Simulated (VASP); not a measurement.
# Mo4HCS8O in VASP: a series of runs, part 2 of 2

VASP 6.6.1. The steps go on from the part before.

## (3) Single point, PBE+D3(BJ), collinear spin, zero start

The input, INCAR:

```
PREC     = Accurate       # precision mode
ENCUT    = 520            # plane-wave cutoff, eV
EDIFF    = 1E-6           # SCF threshold, eV
ISMEAR   = -1             # smearing method
SIGMA    = 0.02           # smearing width, eV
LREAL    = False          # projectors in reciprocal space
LASPH    = True           # aspherical terms in the spheres
NELM     = 200            # most SCF steps
ALGO     = Normal         # electronic algorithm
ISIF     = 2              # what is computed and relaxed
LWAVE    = False          # write WAVECAR
LCHARG   = False          # write CHGCAR
ISPIN    = 2              # spin polarisation
MAGMOM   = 0 0 0 0 0 0 0 0 0 0 0 0 0 0 0 # initial moments
LORBIT   = 11             # projections on sites
LMAXMIX  = 4              # l up to which the mixer works
GGA      = PE             # functional
IVDW     = 12             # dispersion correction
NBANDS   = 74             # bands
GGA_COMPAT= False        
NELMDL   = -8
```

The input, KPOINTS:

```
Automatic mesh
0
Gamma
  3 3 1
```

The input, POSCAR:

```
Mo4HCS8O
1.0
    6.3600000000      0.0000000000      0.0000000000
   -3.1800000000      5.5079220000      0.0000000000
    0.0000000000      0.0000000000     15.1500000000
Mo S C H O
4 8 1 1 1
Direct
    0.0264289308      0.0260257861      0.1735493069
    0.0301178195      0.5290931861      0.1705537954
    0.5261238192      0.0261196509      0.1728784818
    0.5290371169      0.5283578816      0.1720505611
    0.3617719302      0.1955759359      0.2757114191
    0.3597373038      0.1936988214      0.0697277228
    0.3639666809      0.6933522298      0.2759199340
    0.3626423500      0.6960274673      0.0688237624
    0.8521346314      0.1811941055      0.2772836304
    0.8601223729      0.1930780792      0.0700964356
    0.8605773971      0.6906063666      0.2751064026
    0.8636465861      0.6962315370      0.0690090429
    0.7451216715      0.0501323367      0.3970244884
    0.5819439261      0.0664642673      0.4100788119
    0.8753254714      0.0307823894      0.4489187459
```

Potentials or basis: VASP PAW PBE potentials, release 64 (Mo_sv, S, C, H, O).

Command:

```sh
$ cat potpaw_PBE.64/Mo_sv/POTCAR potpaw_PBE.64/S/POTCAR potpaw_PBE.64/C/POTCAR potpaw_PBE.64/H/POTCAR potpaw_PBE.64/O/POTCAR > POTCAR
$ mpirun -np 1 vasp_std > vasp.out
```

OUTCAR:

```text
PREC = Accurate
   ENCUT = 520
   EDIFF = 1E-6
   ISMEAR = -1
   LREAL = False
   LASPH = True
   NELM = 200
   ISIF = 2
   ISPIN = 2
   LORBIT = 11
   GGA = PE
   IVDW = 12
   NELMDL = -8
 IVDW          = 12

 ion  position               nearest neighbor table
   1  0.026  0.026  0.174-   9 2.40  11 2.40   5 2.41  12 2.41  10 2.41   6 2.42   4 3.16   2 3.17
                             3 3.18   3 3.18   2 3.19   4 3.20
   2  0.030  0.529  0.171-   8 2.39  10 2.40  12 2.40  11 2.42   7 2.44   9 2.51   3 3.16   1 3.17
                             4 3.18   4 3.18   1 3.19   3 3.20
   3  0.526  0.026  0.173-   9 2.39   8 2.41   7 2.41   5 2.41  10 2.41   6 2.41   2 3.16   4 3.18
                             1 3.18   1 3.18   4 3.19   2 3.20
   4  0.529  0.528  0.172-  11 2.40   7 2.40   6 2.41   5 2.41   8 2.41  12 2.42   1 3.16   3 3.18
                             2 3.18   2 3.18   3 3.19   1 3.20
   5  0.362  0.196  0.276-   1 2.41   3 2.41   4 2.41
   6  0.360  0.194  0.070-   4 2.41   3 2.41   1 2.42
   7  0.364  0.693  0.276-   4 2.40   3 2.41   2 2.44
   8  0.363  0.696  0.069-   2 2.39   3 2.41   4 2.41
   9  0.852  0.181  0.277-  13 1.97   3 2.39   1 2.40   2 2.51
  10  0.860  0.193  0.070-   2 2.40   3 2.41   1 2.41
  11  0.861  0.691  0.275-   4 2.40   1 2.40   2 2.42
  12  0.864  0.696  0.069-   2 2.40   1 2.41   4 2.42
  13  0.745  0.050  0.397-  14 1.11  15 1.19   9 1.97
  14  0.582  0.066  0.410-  13 1.11
  15  0.875  0.031  0.449-  13 1.19

  LATTYP: Found a hexagonal cell.
 ALAT       =     6.3600000000
 C/A-ratio  =     2.3820754717

  Lattice vectors:

 A1 = (   6.3600000000,   0.0000000000,   0.0000000000)
 A2 = (  -3.1800000000,   5.5079220000,   0.0000000000)
 A3 = (   0.0000000000,   0.0000000000,  15.1500000000)

Analysis of symmetry for initial positions (statically):
=====================================================================
 Subroutine PRICEL returns:
 Original cell was already a primitive cell.

 Routine SETGRP: Setting up the symmetry group for a
 hexagonal supercell.

 Subroutine GETGRP returns: Found  1 space group operations
 (whereof  1 operations were pure point group operations)
 out of a pool of 24 trial point group operations.

The static configuration has the point symmetry C_1 .

Analysis of symmetry for dynamics (positions and initial velocities):
=====================================================================
 Subroutine PRICEL returns:
 Original cell was already a primitive cell.

 Routine SETGRP: Setting up the symmetry group for a
 hexagonal supercell.

 Subroutine GETGRP returns: Found  1 space group operations
 (whereof  1 operations were pure point group operations)
 out of a pool of 24 trial point group operations.

The dynamic configuration has the point symmetry C_1 .

Analysis of structural, dynamic, and magnetic symmetry:
=====================================================================
 Subroutine PRICEL returns:
 Original cell was already a primitive cell.

 Routine SETGRP: Setting up the symmetry group for a
 hexagonal supercell.

 Subroutine GETGRP returns: Found  1 space group operations
 (whereof  1 operations were pure point group operations)
 out of a pool of 24 trial point group operations.
[... 138 lines left out ...]
 spin polarized calculation
  energy-cutoff  :      520.00
  volume of cell :      530.71
 maximum number of plane-waves:     14307
   NGX = 23   NGY = 23   NGZ = 57

 number of electron     114.9999996 magnetization      -0.0000744

 number of electron     114.9999996 magnetization       0.0000886

 Free energy of the ion-electron system (eV)
  ---------------------------------------------------
  ext. energy  EPLUGINS =         0.00000000
  ---------------------------------------------------
  free energy    TOTEN  =      -104.49792161 eV

  energy without entropy =     -104.49257668  energy(sigma->0) =     -104.49524915

 E-fermi :   1.0354     XC(G=0):  -5.5396

 val. band max:        0.9282381610   @ k =   0.0000   0.3333   0.0000
 cond. band min:       1.0569513682   @ k =   0.3333   0.0000   0.0000
 fundamental gap:      0.1287132072
 Fermi energy:         1.0354400540

 spin component 1

 k-point     1 :       0.0000    0.0000    0.0000
  band No.  band energies     occupation
      1     -61.2957      1.00000
      2     -61.2685      1.00000
      3     -61.2607      1.00000
      4     -61.0973      1.00000
      5     -35.6305      1.00000
      6     -35.5614      1.00000
[... 349 lines left out ...]
     68       2.3880      0.00000
     69       2.7016      0.00000
 Fermi energy:         1.0354400540

 spin component 2

 k-point     1 :       0.0000    0.0000    0.0000
  band No.  band energies     occupation
      1     -61.2957      1.00000
      2     -61.2685      1.00000
      3     -61.2607      1.00000
      4     -61.0973      1.00000
      5     -35.6305      1.00000
      6     -35.5614      1.00000
[... 349 lines left out ...]
     68       2.3880      0.00000
     69       2.7016      0.00000
 [bands above 69 left out]

------------------------ aborting loop because EDIFF is reached ----------------------------------------

 Edisp (eV)   -4.11350

 E8    (eV) :    -1.7349

  FORCE on cell =-STRESS in cart. coord.  units (eV):
  Direction    XX          YY          ZZ          XY          YZ          ZX
  --------------------------------------------------------------------------------------
  -------------------------------------------------------------------------------------
  Total      -2.75315    -1.89714    -0.04738    -0.19203    -0.02422     0.37492
  in kB      -8.31156    -5.72735    -0.14303    -0.57971    -0.07312     1.13185
  external pressure =       -4.73 kB  Pullay stress =        0.00 kB

 VOLUME and BASIS-vectors are now :
 -----------------------------------------------------------------------------
  energy-cutoff  :      520.00
  volume of cell :      530.71
      direct lattice vectors                 reciprocal lattice vectors
     6.360000000  0.000000000  0.000000000     0.157232704  0.090778337  0.000000000
    -3.180000000  5.507922000  0.000000000     0.000000000  0.181556674  0.000000000
     0.000000000  0.000000000 15.150000000     0.000000000  0.000000000  0.066006601

 POSITION                                       TOTAL-FORCE (eV/Angst)
 -----------------------------------------------------------------------------------
      0.08533      0.14335      2.62927         0.009993     -0.009003     -0.013089
     -1.49097      2.91420      2.58389         0.000186      0.006730     -0.013223
      3.26309      0.14386      2.61911        -0.005600     -0.005960      0.004689
      1.68450      2.91015      2.60657        -0.001337     -0.004040     -0.001027
      1.67894      1.07722      4.17703         0.000548     -0.000483     -0.011808
      1.67197      1.06688      1.05638        -0.002551      0.000401      0.011856
      0.10997      3.81893      4.18019         0.000456      0.003458     -0.009987
      0.09304      3.83366      1.04268        -0.000630     -0.001404      0.012437
      4.84338      0.99800      4.20085        -0.004779      0.001755      0.017310
      4.85639      1.06346      1.06196         0.000720      0.001695      0.010839
      3.27714      3.80381      4.16786        -0.000789      0.003953     -0.005447
      3.27878      3.83479      1.04549        -0.000980      0.000583      0.012864
      4.57955      0.27613      6.01492        -0.461865      0.052998     -0.457812
      3.48981      0.36608      6.21269         0.005117      0.006761      0.013271
      5.46918      0.16955      6.80112         0.461512     -0.057444      0.429127
 -----------------------------------------------------------------------------------
    total drift:                                0.000176     -0.000454      0.000148

  FREE ENERGIE OF THE ION-ELECTRON SYSTEM (eV)
  ---------------------------------------------------
  free  energy   TOTEN  =      -108.6114186828 eV

  energy  without entropy=     -108.6060737593  energy(sigma->0) =     -108.60874622

 total charge

# of ion       s       p       d       tot
------------------------------------------
    1        2.285   6.215   3.950  12.450
    2        2.281   6.203   3.961  12.445
    3        2.287   6.218   3.954  12.460
    4        2.290   6.217   3.935  12.442
    5        1.360   2.346   0.000   3.707
    6        1.363   2.338   0.000   3.701
    7        1.363   2.341   0.000   3.704
    8        1.363   2.338   0.000   3.701
    9        1.347   2.353   0.000   3.700
   10        1.362   2.339   0.000   3.701
   11        1.364   2.344   0.000   3.708
   12        1.363   2.335   0.000   3.698
   13        0.899   1.640   0.000   2.539
   14        0.613   0.045   0.000   0.658
   15        1.602   3.519   0.000   5.121
--------------------------------------------------
tot         23.142  48.792  15.800  87.734

 magnetization (x)

# of ion       s       p       d       tot
------------------------------------------
    1       -0.000   0.000  -0.000  -0.000
    2        0.000   0.000   0.000   0.000
    3        0.000   0.000   0.000   0.000
    4       -0.000   0.000  -0.000  -0.000
    5        0.000   0.000   0.000   0.000
    6       -0.000   0.000   0.000   0.000
    7        0.000  -0.000   0.000  -0.000
    8       -0.000  -0.000   0.000  -0.000
    9        0.000  -0.000   0.000  -0.000
   10       -0.000  -0.000   0.000  -0.000
   11        0.000  -0.000   0.000  -0.000
   12       -0.000  -0.000   0.000  -0.000
   13        0.000   0.000   0.000   0.000
   14        0.000   0.000   0.000   0.000
   15        0.000   0.000   0.000   0.000
--------------------------------------------------
tot          0.000   0.000   0.000   0.000
```

It took 38 min on 1 thread of Intel Xeon 8259CL, shared host; peak memory 1 GiB.

Results:

```yaml
Free_energy: -108.6114 eV
Largest_force: 0.652 eV/Å
Net_moment: 0.00 μB per cell
Valence_electrons_inside_the_program's_atomic_spheres: Mo 12.45, 12.46, 12.44 (each value once); S 3.71, 3.70 (each value once); C 2.54; H 0.66; O 5.12
Dispersion_energy_per_atom: -0.274 eV
```

Forces on the atoms (eV/Å):
```
Mo   0.010 -0.009 -0.013
Mo   0.000  0.007 -0.013
Mo  -0.006 -0.006  0.005
Mo  -0.001 -0.004 -0.001
S    0.001  0.000 -0.012
S   -0.003  0.000  0.012
S    0.000  0.003 -0.010
S   -0.001 -0.001  0.012
S   -0.005  0.002  0.017
S    0.001  0.002  0.011
S   -0.001  0.004 -0.005
S   -0.001  0.001  0.013
C   -0.462  0.053 -0.458
H    0.005  0.007  0.013
O    0.462 -0.057  0.429
```

Levels at points of the mesh, in eV from the Fermi level:
Spin up:
```
           k point  band 55  band 56  band 57  band 58  band 59  band 60
(0.00, 0.00, 0.00)    -2.13    -2.10    -1.48     0.33     0.75     0.80
```
Spin down:
| k point | band 53 | band 54 | band 55 | band 56 | band 57 | band 58 | band 59 | band 60 | band 61 | band 62 |
| --- | --- | --- | --- | --- | --- | --- | --- | --- | --- | --- |
| (0.00, 0.00, 0.00) | -2.46 | -2.27 | -2.13 | -2.10 | -1.48 | 0.33 | 0.75 | 0.80 | 0.87 | 1.13 |

Caveat: the k points lie up to 0.38 Å⁻¹ apart.
